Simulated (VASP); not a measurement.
# K2S (Fm-3m) in VASP: notebook

K2S is run at these levels: PBE0, HF, HSE06; tasks: single point.

Everything below comes from runs of VASP 6.6.1. Logs are shortened: lines on timing, memory, paths and dates and some standing lists are left out, and cuts for length are marked.

### 1 The cell of the first run

The structure is cubic, space group Fm-3m (No. 225). The conventional cell has a = 7.405 Å, b = 7.405 Å, c = 7.405 Å, α = 90.00°, β = 90.00°, γ = 90.00°. Within 4.2 Å of K (site symmetry -43m) lie 4 S at 3.21 Å and 6 K at 3.70 Å. S (site symmetry m-3m) has 8 K at 3.21 Å within 4.2 Å.

### 2 Single point, PBE0

POSCAR reads:

```
K2S
1.0
    0.0000000000      3.7027187156      3.7027187156
    3.7027187156      0.0000000000      3.7027187156
    3.7027187156      3.7027187156      0.0000000000
K S
2 1
Direct
    0.2500000000      0.2500000000      0.2500000000
    0.7500000000      0.7500000000      0.7500000000
    0.0000000000      0.0000000000      0.0000000000
```

INCAR.step1 reads:

```
ALGO = Normal
EDIFF = 1E-5
ENCUT = 400
GGA = PE
GGA_COMPAT = F
ISIF = 2
ISMEAR = 0
LASPH = T
LREAL = F
LWAVE = T
NBANDS = 19
NELM = 120
PREC = Accurate
SIGMA = 0.01
```

INCAR.step2 reads:

```
AEXX = 0.25
ALGO = Normal
EDIFF = 1E-6
ENCUT = 400
GGA = PE
GGA_COMPAT = F
ISIF = 2
ISMEAR = 0
ISTART = 1
LASPH = T
LCHARG = T
LELF = T
LHFCALC = T
LREAL = F
LVHAR = T
LWAVE = F
NBANDS = 19
NELM = 120
PREC = Accurate
PRECFOCK = Normal
SIGMA = 0.01
```

KPOINTS reads:

```
k-points
0
Gamma
  4 4 4
```

Potentials or basis: VASP PAW PBE potentials, release 64 (K_sv, S).

On the command line:

```sh
$ cat potpaw_PBE.64/K_sv/POTCAR potpaw_PBE.64/S/POTCAR > POTCAR
$ cp INCAR.step1 INCAR
$ mpirun -np 1 vasp_std > vasp.out
$ cp INCAR.step2 INCAR
$ mpirun -np 1 vasp_std > vasp.out
```

OUTCAR:

```text
AEXX = 0.25
   EDIFF = 1E-6
   ENCUT = 400
   GGA = PE
   ISIF = 2
   ISMEAR = 0
   ISTART = 1
   LASPH = T
   LHFCALC = T
   LREAL = F
   NELM = 120
   PREC = Accurate
   PRECFOCK = Normal

 ion  position               nearest neighbor table
   1  0.250  0.250  0.250-   3 3.21   3 3.21   3 3.21   3 3.21   2 3.70   2 3.70   2 3.70   2 3.70
                             2 3.70   2 3.70
   2  0.750  0.750  0.750-   3 3.21   3 3.21   3 3.21   3 3.21   1 3.70   1 3.70   1 3.70   1 3.70
                             1 3.70   1 3.70
   3  0.000  0.000  0.000-   2 3.21   2 3.21   2 3.21   1 3.21   2 3.21   1 3.21   1 3.21   1 3.21

  LATTYP: Found a face centered cubic cell.
 ALAT       =     7.4054374312

  Lattice vectors:

 A1 = (   0.0000000000,   3.7027187156,   3.7027187156)
 A2 = (   3.7027187156,   0.0000000000,   3.7027187156)
 A3 = (   3.7027187156,   3.7027187156,   0.0000000000)

Analysis of symmetry for initial positions (statically):
=====================================================================
 Subroutine PRICEL returns:
 Original cell was already a primitive cell.

 Routine SETGRP: Setting up the symmetry group for a
 face centered cubic supercell.

 Subroutine GETGRP returns: Found 48 space group operations
 (whereof 48 operations were pure point group operations)
 out of a pool of 48 trial point group operations.

The static configuration has the point symmetry O_h .

Analysis of symmetry for dynamics (positions and initial velocities):
=====================================================================
 Subroutine PRICEL returns:
 Original cell was already a primitive cell.

 Routine SETGRP: Setting up the symmetry group for a
 face centered cubic supercell.

 Subroutine GETGRP returns: Found 48 space group operations
 (whereof 48 operations were pure point group operations)
 out of a pool of 48 trial point group operations.

The dynamic configuration has the point symmetry O_h .

 Subroutine INISYM returns: Found 48 space group operations
 (whereof 48 operations are pure point group operations),
 and found     1 'primitive' translations

----------------------------------------------------------------------------------------

                                     Primitive cell

  volume of cell :     101.5295

  direct lattice vectors                    reciprocal lattice vectors
     0.000000000  3.702718716  3.702718716    -0.135035912  0.135035912  0.135035912
     3.702718716  0.000000000  3.702718716     0.135035912 -0.135035912  0.135035912
     3.702718716  3.702718716  0.000000000     0.135035912  0.135035912 -0.135035912

  length of vectors
     5.236435025  5.236435025  5.236435025     0.233889061  0.233889061  0.233889061

  position of ions in fractional coordinates (direct lattice)
     0.250000000  0.250000000  0.250000000
     0.750000000  0.750000000  0.750000000
     0.000000000  0.000000000  0.000000000

  ion indices of the primitive-cell ions
   primitive index   ion index
                 1           1
                 2           2
                 3           3

----------------------------------------------------------------------------------------

 KPOINTS: k-points

Automatic generation of k-mesh.
 Grid dimensions read from file:
 generate k-points for:    4    4    4

 Generating k-lattice:

  Cartesian coordinates                     Fractional coordinates (reciprocal lattice)
    -0.033758978  0.033758978  0.033758978     0.250000000  0.000000000  0.000000000
     0.033758978 -0.033758978  0.033758978     0.000000000  0.250000000  0.000000000
     0.033758978  0.033758978 -0.033758978     0.000000000  0.000000000  0.250000000

  Length of vectors
     0.058472265  0.058472265  0.058472265

  Shift w.r.t. Gamma in fractional coordinates (k-lattice)
     0.000000000  0.000000000  0.000000000

 Subroutine IBZKPT returns following result:
 ===========================================

 Found      8 irreducible k-points:

 Following reciprocal coordinates:
            Coordinates               Weight
  0.000000  0.000000  0.000000      1.000000
  0.250000  0.000000  0.000000      8.000000
  0.500000  0.000000  0.000000      4.000000
  0.250000  0.250000  0.000000      6.000000
  0.500000  0.250000  0.000000     24.000000
 -0.250000  0.250000  0.000000     12.000000
  0.500000  0.500000  0.000000      3.000000
 -0.250000  0.500000  0.250000      6.000000
   k-points           NKPTS =      8   k-points in BZ     NKDIM =     64   number of bands    NBANDS=     19
   number of dos      NEDOS =    301   number of ions     NIONS =      3
   total plane-waves  NPLWV =  46656
   dimension x,y,z NGX =    36 NGY =   36 NGZ =   36
   dimension x,y,z NGXF=    72 NGYF=   72 NGZF=   72
   ions per type =               2   1
   NGX,Y,Z   is equivalent  to a cutoff of  11.43, 11.43, 11.43 a.u.
   NGXF,Y,Z  is equivalent  to a cutoff of  22.86, 22.86, 22.86 a.u.
 SYSTEM =  unknown system
   PREC   = accura    normal or accurate (medium, high low for compatibility)
   ISTART =      1    job   : 0-new  1-cont  2-samecut
   ICHARG =      0    charge: 1-file 2-atom 10-const
   ISPIN  =      1    spin polarized calculation?
   LNONCOLLINEAR =      F non collinear calculations
   LSORBIT =      F    spin-orbit coupling
   LASPH  =      T    aspherical Exc in radial PAW
   ENCUT  =  400.0 eV  29.40 Ry    5.42 a.u.   8.54  8.54  8.54*2*pi/ulx,y,z
   NELM   =    120;   NELMIN=  2; NELMDL=  0     # of ELM steps
   EDIFF  = 0.1E-05   stopping-criterion for ELM
   LREAL  =      F    real-space projection
   EDIFFG = 0.1E-04   stopping-criterion for IOM
   NSW    =      0    number of steps for IOM
   IBRION =     -1    ionic relax: 0-MD 1-quasi-New 2-CG
   NFREE  =      0    steps in history (QN), initial steepest desc. (CG)
   ISIF   =      2    stress and relaxation
   ISYM   =      3    0-nonsym 1-usesym 2-fastsym
   POTIM  = 0.5000    time-step for ionic-motion
   TEBEG  =    0.0;   TEEND  =   0.0 temperature during run
   PSTRESS=    0.0 pullay stress
   NELECT =      24.0000    total number of electrons
   NUPDOWN=      -1.0000    fix difference up-down
   EMIN   =  10.00;   EMAX   =-10.00  energy-range for DOS
   EFERMI =   0.00;   METHOD = LEGACY
   ISMEAR =     0;   SIGMA  =   0.01  broadening in eV -4-tet -1-fermi 0-gaus
   EFERMI_NEDOS =   21; number of points for ismear=-14 and -15
   IALGO  =     38    algorithm
   IMIX   =      1    mixing-type and parameters
     AMIX     =   0.40;   BMIX     =  1.00
     AMIX_MAG =   1.60;   BMIX_MAG =  1.00
  volume/ion in A,a.u.               =      33.84       228.38
  Fermi-wavevector in a.u.,A,eV,Ry     =   1.012235  1.912846 13.940787  1.024619
  Thomas-Fermi vector in A             =   2.145332
   LORBIT       =      0    0 simple, 1 ext, 2 COOP (PROOUT), +10 PAW based schemes
   GGA     = PE    functional components
   LHFCALC =     T    Hartree Fock is set to
   PRECFOCK=normal    Normal, Fast or Accurate (Low or Medium for compatibility)
   ENCUT4O =  -1.0   cutoff for four orbital integrals eV
   NKREDX  =     1    reduce k-point grid by
   NKREDY  =     1    reduce k-point grid by
   NKREDZ  =     1    reduce k-point grid by
   AEXX    =    0.2500 exact exchange contribution
   HFSCREEN=    0.0000 screening length (either q_TF or 0.3 A-1)
   HFSCREENC=   0.0000 screening length for correlation (either q_TF or 0.3 A-1)
   ENCUTFOCK=  -1.0 apply spherical cutoff to Coloumb kernel
   IVDW    =     0    specifies the selected vdW correction
   LEPSILON=     F    determine dielectric tensor
   LRPA    =     F    only Hartree local field effects (RPA)
 non-spin polarized calculation
 Gauss-broadening in eV      SIGMA  =   0.01
  energy-cutoff  :      400.00
  volume of cell :      101.53
 maximum number of plane-waves:      1859
 NGX is ok and might be reduce to    36

 number of electron      23.9999996 magnetization

 Free energy of the ion-electron system (eV)
  ---------------------------------------------------
  ext. energy  EPLUGINS =         0.00000000
  ---------------------------------------------------
  free energy    TOTEN  =       -11.74197089 eV

  energy without entropy =      -11.74197089  energy(sigma->0) =      -11.74197089

 E-fermi :  -1.3708     XC(G=0):  -5.7758

 val. band max:       -1.4385926053   @ k =   0.5000   0.5000   0.0000
 cond. band min:       2.5822377062   @ k =   0.0000   0.0000   0.0000
 fundamental gap:      4.0208303115
 Fermi energy:        -1.3708132567

 k-point     1 :       0.0000    0.0000    0.0000
  band No.  band energies     occupation
      1     -33.0491      2.00000
      2     -32.9640      2.00000
      3     -15.2759      2.00000
      4     -15.2759      2.00000
      5     -15.2759      2.00000
      6     -15.0323      2.00000
[... 11 lines left out ...]
     18       8.0946      0.00000
     19       8.9182      0.00000

 k-point     2 :       0.2500    0.0000    0.0000
  band No.  band energies     occupation
      1     -33.0361      2.00000
      2     -32.9759      2.00000
      3     -15.2696      2.00000
      4     -15.2449      2.00000
      5     -15.2449      2.00000
      6     -15.1240      2.00000
[... 11 lines left out ...]
     18       8.3844      0.00000
     19       8.3844      0.00000

 k-point     3 :       0.5000    0.0000    0.0000
  band No.  band energies     occupation
      1     -33.0055      2.00000
      2     -33.0054      2.00000
      3     -15.2867      2.00000
      4     -15.1844      2.00000
      5     -15.1698      2.00000
      6     -15.1698      2.00000
[... 11 lines left out ...]
     18       8.3093      0.00000
     19       8.4950      0.00000

 k-point     4 :       0.2500    0.2500    0.0000
  band No.  band energies     occupation
      1     -33.0341      2.00000
      2     -32.9774      2.00000
      3     -15.3103      2.00000
      4     -15.3103      2.00000
      5     -15.2828      2.00000
      6     -15.1212      2.00000
[... 11 lines left out ...]
     18       8.0862      0.00000
     19       8.3574      0.00000

 k-point     5 :       0.5000    0.2500    0.0000
  band No.  band energies     occupation
      1     -33.0152      2.00000
      2     -32.9952      2.00000
      3     -15.4245      2.00000
      4     -15.3025      2.00000
      5     -15.2899      2.00000
      6     -15.0555      2.00000
[... 11 lines left out ...]
     18       7.9643      0.00000
     19       8.8257      0.00000

 k-point     6 :      -0.2500    0.2500    0.0000
  band No.  band energies     occupation
      1     -33.0196      2.00000
      2     -32.9912      2.00000
      3     -15.3876      2.00000
      4     -15.2470      2.00000
      5     -15.1896      2.00000
      6     -15.1575      2.00000
[... 11 lines left out ...]
     18       7.8684      0.00000
     19       8.7635      0.00000

 k-point     7 :       0.5000    0.5000    0.0000
  band No.  band energies     occupation
      1     -33.0190      2.00000
      2     -32.9908      2.00000
      3     -15.5088      2.00000
      4     -15.3440      2.00000
      5     -15.3440      2.00000
      6     -14.9935      2.00000
[... 11 lines left out ...]
     18       8.1835      0.00000
     19       8.4132      0.00000

 k-point     8 :      -0.2500    0.5000    0.2500
  band No.  band energies     occupation
      1     -33.0050      2.00000
      2     -33.0050      2.00000
      3     -15.4836      2.00000
      4     -15.3711      2.00000
      5     -15.1722      2.00000
      6     -15.1722      2.00000
[... 11 lines left out ...]
     18       7.9661      0.00000
     19       8.5045      0.00000

------------------------ aborting loop because EDIFF is reached ----------------------------------------

  FORCE on cell =-STRESS in cart. coord.  units (eV):
  Direction    XX          YY          ZZ          XY          YZ          ZX
  --------------------------------------------------------------------------------------
  -------------------------------------------------------------------------------------
  Total        0.0900901      0.0900901      0.0900901      0.0000000      0.0000000      0.0000000
  in kB        1.4216587      1.4216587      1.4216587      0.0000000      0.0000000      0.0000000
  external PRESSURE =       1.4216587 kB  Pullay stress =       0.0000000 kB

 VOLUME and BASIS-vectors are now :
 -----------------------------------------------------------------------------
  energy-cutoff  :      400.00
  volume of cell :      101.53
      direct lattice vectors                 reciprocal lattice vectors
     0.000000000  3.702718716  3.702718716    -0.135035912  0.135035912  0.135035912
     3.702718716  0.000000000  3.702718716     0.135035912 -0.135035912  0.135035912
     3.702718716  3.702718716  0.000000000     0.135035912  0.135035912 -0.135035912

 POSITION                                       TOTAL-FORCE (eV/Angst)
 -----------------------------------------------------------------------------------
      1.85136      1.85136      1.85136        -0.000000     -0.000000     -0.000000
      5.55408      5.55408      5.55408         0.000000      0.000000      0.000000
      0.00000      0.00000      0.00000        -0.000000      0.000000     -0.000000
 -----------------------------------------------------------------------------------
    total drift:                               -0.000000     -0.000000     -0.000000

  FREE ENERGIE OF THE ION-ELECTRON SYSTEM (eV)
  ---------------------------------------------------
  free  energy   TOTEN  =       -11.7419708894 eV

  energy  without entropy=      -11.7419708894  energy(sigma->0) =      -11.74197089
```

Wall time 22 min (1 thread of Oxide Virtual Turin-like, shared host); peak memory 0.19 GiB.

Results:

```yaml
Free_energy: -11.7420 eV
Pressure: 0.1 GPa
Band_gap_on_the_k_mesh: 4.02 eV (least direct gap 4.20 eV)
```

Caveat: the PAW data sets were made with another functional, which shifts forces and pressure a little. A k mesh can miss the band edges.

(Part 1 of 2 ends here.)
